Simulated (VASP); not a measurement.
# CaF3 in VASP: a series of runs, part 2 of 2

VASP 6.6.1. The steps go on from the part before.

### Step 4. Single point, LDA

File INCAR:

```
SYSTEM = CaF3
PREC = Accurate ; ENCUT = 520
EDIFF = 1E-6 ; ISMEAR = -1
SIGMA = 0.1 ; LREAL = .FALSE.
LASPH = .TRUE. ; NELM = 100
ALGO = Normal ; ISIF = 2
LWAVE = .FALSE. ; LCHARG = .FALSE.
GGA = CA ; NBANDS = 24
```

File KPOINTS:

```
regular mesh
0
G
  9 9 9
  0 0 0
```

File POSCAR:

```
CaF3
1.0
   -1.8994070000      1.8994070000      3.2226830000
    1.8994070000     -1.8994070000      3.2226830000
    1.8994070000      1.8994070000     -3.2226830000
Ca F
1 3
Direct
    0.0000000000      0.0000000000      0.0000000000
    0.7500000000      0.2500000000      0.5000000000
    0.2434189987      0.7500000000      0.4934189987
    0.5000000000      0.5000000000      0.0000000000
```

Potentials or basis: VASP PAW LDA potentials, release 64 (Ca_sv, F).

Run with:

```sh
$ cat potpaw_LDA.64/Ca_sv/POTCAR potpaw_LDA.64/F/POTCAR > POTCAR
$ mpirun -np 1 vasp_std > vasp.out
```

OUTCAR:

```text
SYSTEM = CaF3
   PREC = Accurate
   ENCUT = 520
   EDIFF = 1E-6
   ISMEAR = -1
   LREAL = .FALSE.
   LASPH = .TRUE.
   NELM = 100
   ISIF = 2
   GGA = CA

 ion  position               nearest neighbor table
   1  0.000  0.000  0.000-   3 2.47   2 2.49   2 2.49   2 2.49   2 2.49   3 2.49   3 2.49   3 2.51

   2  0.750  0.250  0.500-   1 2.49   1 2.49   1 2.49   1 2.49
   3  0.243  0.750  0.493-   1 2.47   1 2.49   1 2.49   1 2.51
   4  0.500  0.500  0.000-

  LATTYP: Found a body centered tetragonal cell.
 ALAT       =     3.7988140000
 C/A-ratio  =     1.6966784897

  Lattice vectors:

 A1 = (  -1.8994070000,   1.8994070000,   3.2226830000)
 A2 = (   1.8994070000,  -1.8994070000,   3.2226830000)
 A3 = (   1.8994070000,   1.8994070000,  -3.2226830000)

Analysis of symmetry for initial positions (statically):
=====================================================================
 Subroutine PRICEL returns:
 Original cell was already a primitive cell.

 Routine SETGRP: Setting up the symmetry group for a
 body centered tetragonal supercell.

 Subroutine GETGRP returns: Found  2 space group operations
 (whereof  2 operations were pure point group operations)
 out of a pool of 16 trial point group operations.

The static configuration has the point symmetry C_1h.

Analysis of symmetry for dynamics (positions and initial velocities):
=====================================================================
 Subroutine PRICEL returns:
 Original cell was already a primitive cell.

 Routine SETGRP: Setting up the symmetry group for a
 body centered tetragonal supercell.

 Subroutine GETGRP returns: Found  2 space group operations
 (whereof  2 operations were pure point group operations)
 out of a pool of 16 trial point group operations.

The dynamic configuration has the point symmetry C_1h.

 Subroutine INISYM returns: Found  2 space group operations
 (whereof  2 operations are pure point group operations),
 and found     1 'primitive' translations

----------------------------------------------------------------------------------------

                                     Primitive cell

  volume of cell :      46.5065

  direct lattice vectors                    reciprocal lattice vectors
    -1.899407000  1.899407000  3.222683000     0.000000000  0.263240053  0.155150227
     1.899407000 -1.899407000  3.222683000     0.263240053  0.000000000  0.155150227
     1.899407000  1.899407000 -3.222683000     0.263240053  0.263240053  0.000000000

  length of vectors
     4.195375981  4.195375981  4.195375981     0.305560008  0.305560008  0.372277654

  position of ions in fractional coordinates (direct lattice)
     0.000000000  0.000000000  0.000000000
     0.750000000  0.250000000  0.500000000
     0.243418999  0.750000000  0.493418999
     0.500000000  0.500000000  0.000000000

  ion indices of the primitive-cell ions
   primitive index   ion index
                 1           1
                 2           2
                 3           3
                 4           4

----------------------------------------------------------------------------------------

 KPOINTS: regular mesh

Automatic generation of k-mesh.
 Grid dimensions read from file:
 generate k-points for:    9    9    9

 Generating k-lattice:

  Cartesian coordinates                     Fractional coordinates (reciprocal lattice)
     0.000000000  0.029248895  0.017238914     0.111111111  0.000000000 -0.000000000
     0.029248895  0.000000000  0.017238914     0.000000000  0.111111111 -0.000000000
     0.029248895  0.029248895  0.000000000     0.000000000  0.000000000  0.111111111

  Length of vectors
     0.033951112  0.033951112  0.041364184

  Shift w.r.t. Gamma in fractional coordinates (k-lattice)
     0.000000000  0.000000000  0.000000000

 Subroutine IBZKPT returns following result:
 ===========================================

 Found    205 irreducible k-points:

 Following reciprocal coordinates:
            Coordinates               Weight
  0.000000  0.000000  0.000000      1.000000
  0.111111  0.000000  0.000000      2.000000
  0.000000  0.111111  0.000000      4.000000
  0.000000  0.111111 -0.111111      2.000000
  0.222222  0.000000  0.000000      2.000000
  0.000000  0.222222  0.000000      4.000000
[... 16 lines left out ...]
  0.444444  0.000000 -0.333333      4.000000
  0.444444  0.111111  0.000000      4.000000
 [... further k-points ...]
   k-points           NKPTS =    205   k-points in BZ     NKDIM =    205   number of bands    NBANDS=     24
   number of dos      NEDOS =    301   number of ions     NIONS =      4
   total plane-waves  NPLWV =  32768
   dimension x,y,z NGX =    32 NGY =   32 NGZ =   32
   dimension x,y,z NGXF=    64 NGYF=   64 NGZF=   64
   ions per type =               1   3
   NGX,Y,Z   is equivalent  to a cutoff of  12.68, 12.68, 12.68 a.u.
   NGXF,Y,Z  is equivalent  to a cutoff of  25.36, 25.36, 25.36 a.u.
 SYSTEM =  CaF3
   PREC   = accura    normal or accurate (medium, high low for compatibility)
   ISTART =      0    job   : 0-new  1-cont  2-samecut
   ICHARG =      2    charge: 1-file 2-atom 10-const
   ISPIN  =      1    spin polarized calculation?
   LNONCOLLINEAR =      F non collinear calculations
   LSORBIT =      F    spin-orbit coupling
   LASPH  =      T    aspherical Exc in radial PAW
   ENCUT  =  520.0 eV  38.22 Ry    6.18 a.u.   7.80  7.80  7.80*2*pi/ulx,y,z
   NELM   =    100;   NELMIN=  2; NELMDL= -5     # of ELM steps
   EDIFF  = 0.1E-05   stopping-criterion for ELM
   LREAL  =      F    real-space projection
   EDIFFG = 0.1E-04   stopping-criterion for IOM
   NSW    =      0    number of steps for IOM
   IBRION =     -1    ionic relax: 0-MD 1-quasi-New 2-CG
   NFREE  =      0    steps in history (QN), initial steepest desc. (CG)
   ISIF   =      2    stress and relaxation
   ISYM   =      2    0-nonsym 1-usesym 2-fastsym
   POTIM  = 0.5000    time-step for ionic-motion
   TEBEG  =    0.0;   TEEND  =   0.0 temperature during run
   PSTRESS=    0.0 pullay stress
   NELECT =      31.0000    total number of electrons
   NUPDOWN=      -1.0000    fix difference up-down
   EMIN   =  10.00;   EMAX   =-10.00  energy-range for DOS
   EFERMI =   0.00;   METHOD = LEGACY
   ISMEAR =    -1;   SIGMA  =   0.10  broadening in eV -4-tet -1-fermi 0-gaus
   EFERMI_NEDOS =   21; number of points for ismear=-14 and -15
   IALGO  =     38    algorithm
   IMIX   =      4    mixing-type and parameters
     AMIX     =   0.40;   BMIX     =  1.00
     AMIX_MAG =   1.60;   BMIX_MAG =  1.00
  volume/ion in A,a.u.               =      11.63        78.46
  Fermi-wavevector in a.u.,A,eV,Ry     =   1.430071  2.702442 27.825305  2.045102
  Thomas-Fermi vector in A             =   2.549956
   LORBIT       =      0    0 simple, 1 ext, 2 COOP (PROOUT), +10 PAW based schemes
   GGA     = CA    functional components
   LHFCALC =     F    Hartree Fock is set to
   AEXX    =    0.0000 exact exchange contribution
   IVDW    =     0    specifies the selected vdW correction
   LEPSILON=     F    determine dielectric tensor
   LRPA    =     F    only Hartree local field effects (RPA)
 non-spin polarized calculation
  energy-cutoff  :      520.00
  volume of cell :       46.51
 maximum number of plane-waves:      1263
   NGX = 15   NGY = 15   NGZ = 15

 number of electron      31.0000008 magnetization

 Free energy of the ion-electron system (eV)
  ---------------------------------------------------
  ext. energy  EPLUGINS =         0.00000000
  ---------------------------------------------------
  free energy    TOTEN  =       -20.17579591 eV

  energy without entropy =      -19.95995793  energy(sigma->0) =      -20.06787692

 E-fermi :  -0.9159     XC(G=0): -11.1701

 val. band max:       -0.9178912827   @ k =  -0.2222   0.4444  -0.4444
 cond. band min:      -0.9146225400   @ k =  -0.1111  -0.0000   0.4444
 fundamental gap:      0.0032687427
 Fermi energy:        -0.9158900603

 k-point     1 :       0.0000    0.0000    0.0000
  band No.  band energies     occupation
      1     -37.0597      2.00000
      2     -21.3157      2.00000
      3     -20.0136      2.00000
      4     -19.7339      2.00000
      5     -18.2994      2.00000
      6     -18.2937      2.00000
[... 637 lines left out ...]
     23      12.6624      0.00000
     24      15.1978      0.00000

 [... further k-points ...]

------------------------ aborting loop because EDIFF is reached ----------------------------------------

  FORCE on cell =-STRESS in cart. coord.  units (eV):
  Direction    XX          YY          ZZ          XY          YZ          ZX
  --------------------------------------------------------------------------------------
  -------------------------------------------------------------------------------------
  Total       -2.4131868     -2.4114275     -2.8100430      0.0000000     -0.0024250      0.0000000
  in kB      -83.1357622    -83.0751534    -96.8076985      0.0000000     -0.0835430      0.0000000
  external PRESSURE =     -87.6728713 kB  Pullay stress =       0.0000000 kB

 VOLUME and BASIS-vectors are now :
 -----------------------------------------------------------------------------
  energy-cutoff  :      520.00
  volume of cell :       46.51
      direct lattice vectors                 reciprocal lattice vectors
    -1.899407000  1.899407000  3.222683000     0.000000000  0.263240053  0.155150227
     1.899407000 -1.899407000  3.222683000     0.263240053  0.000000000  0.155150227
     1.899407000  1.899407000 -3.222683000     0.263240053  0.263240053  0.000000000

 POSITION                                       TOTAL-FORCE (eV/Angst)
 -----------------------------------------------------------------------------------
      0.00000      0.00000      0.00000        -0.000000     -0.006852      0.001402
      0.00000      1.89941      1.61134        -0.000000     -0.010717      0.000282
      1.89941     -0.02500      1.61134         0.000000      0.018535     -0.001597
      0.00000      0.00000      3.22268         0.000000     -0.000966     -0.000087
 -----------------------------------------------------------------------------------
    total drift:                                0.000000      0.000006     -0.000027

  FREE ENERGIE OF THE ION-ELECTRON SYSTEM (eV)
  ---------------------------------------------------
  free  energy   TOTEN  =       -20.1757959145 eV

  energy  without entropy=      -19.9599579331  energy(sigma->0) =      -20.06787692
```

OSZICAR:

```text
N       E                     dE             d eps       ncg     rms          rms(c)
DAV:   1     0.260153842621E+03    0.26015E+03   -0.17004E+04  9840   0.131E+03
DAV:   2    -0.743942152973E+01   -0.26759E+03   -0.25740E+03 12736   0.356E+02
DAV:   3    -0.206128880134E+02   -0.13173E+02   -0.13034E+02 12040   0.816E+01
DAV:   4    -0.209148756352E+02   -0.30199E+00   -0.30175E+00 13616   0.106E+01
DAV:   5    -0.209163817318E+02   -0.15061E-02   -0.15060E-02 11744   0.760E-01    0.737E+00
DAV:   6    -0.207181784354E+02    0.19820E+00   -0.97725E+00 11120   0.159E+01    0.716E+00
DAV:   7    -0.202490987621E+02    0.46908E+00   -0.45771E+00 11024   0.111E+01    0.301E+00
DAV:   8    -0.201837336186E+02    0.65365E-01   -0.32097E-01 10992   0.354E+00    0.124E+00
DAV:   9    -0.201770041256E+02    0.67295E-02   -0.44066E-02 11672   0.159E+00    0.356E-01
DAV:  10    -0.201760060007E+02    0.99812E-03   -0.10074E-02 13200   0.610E-01    0.173E-01
DAV:  11    -0.201758022394E+02    0.20376E-03   -0.19546E-03 11336   0.252E-01    0.840E-02
DAV:  12    -0.201758677872E+02   -0.65548E-04   -0.62467E-04 12088   0.132E-01    0.967E-02
DAV:  13    -0.201757986820E+02    0.69105E-04   -0.52387E-04 11688   0.115E-01    0.239E-02
DAV:  14    -0.201757984766E+02    0.20541E-06   -0.81317E-05 11976   0.492E-02    0.178E-02
DAV:  15    -0.201757961880E+02    0.22886E-05   -0.24758E-05 10608   0.262E-02    0.611E-03
DAV:  16    -0.201757959145E+02    0.27355E-06   -0.15699E-06  5272   0.747E-03
   1 F= -.20175796E+02 E0= -.20067877E+02  d E =-.215838E+00
```

stdout:

```text
POSCAR found type information on POSCAR CaF
 POSCAR found :  2 types and       4 ions
 scaLAPACK will be used
 LDA part: xc-table for (Slater(with rela. corr.)+CA(PZ))
 , standard interpolation
 POSCAR, INCAR and KPOINTS ok, starting setup
 FFT: planning ... GRIDC
 FFT: planning ... GRID_SOFT
 FFT: planning ... GRID
 WAVECAR not read
 entering main loop
```

Run time: 1.8 min. Hardware: 1 thread of Intel Xeon 6975P-C (Granite Rapids), shared host; peak memory 0.3 GiB.

Results:

```
Free energy            : -20.1758 eV
Pressure               : -8.8 GPa
Largest force          : 0.019 eV/Å
Band gap on the k mesh : zero (an odd number of electrons rules out a gap without spin polarisation)
```

Forces on the atoms (eV/Å):
```
Ca   0.000 -0.007  0.001
F    0.000 -0.011  0.000
F    0.000  0.019 -0.002
F    0.000 -0.001  0.000
```

Stress tensor (GPa, compression positive):
```
-8.31  0.00  0.00
 0.00 -8.31 -0.01
 0.00 -0.01 -9.68
```

Caveat: the cell stands under tension; an odd number of electrons without spin polarisation forces a metal; a magnetic or distorted state may lie lower.

### Step 5. The runs side by side

| cell | gap on the mesh (eV) | pressure (GPa) | largest force (eV/Å) |
| --- | --- | --- | --- |
| as given, atomic positions A | none | -8.8 | - |
| as given, atomic positions B | none | -8.7 | 0.04 |
| as given, atomic positions C | none | -8.8 | 0.02 |

Alike in all rows: task single point; level LDA; potentials or basis VASP PAW LDA potentials, release 64 (Ca_sv, F); no spin polarisation; k mesh 9 × 9 × 9; cutoff (eV) 520; smearing fermi-dirac 0.1 eV.

Caveats: the cell stands under tension; an odd number of electrons without spin polarisation forces a metal; a magnetic or distorted state may lie lower.

Absolute energies hang on the potentials; compare differences alone.
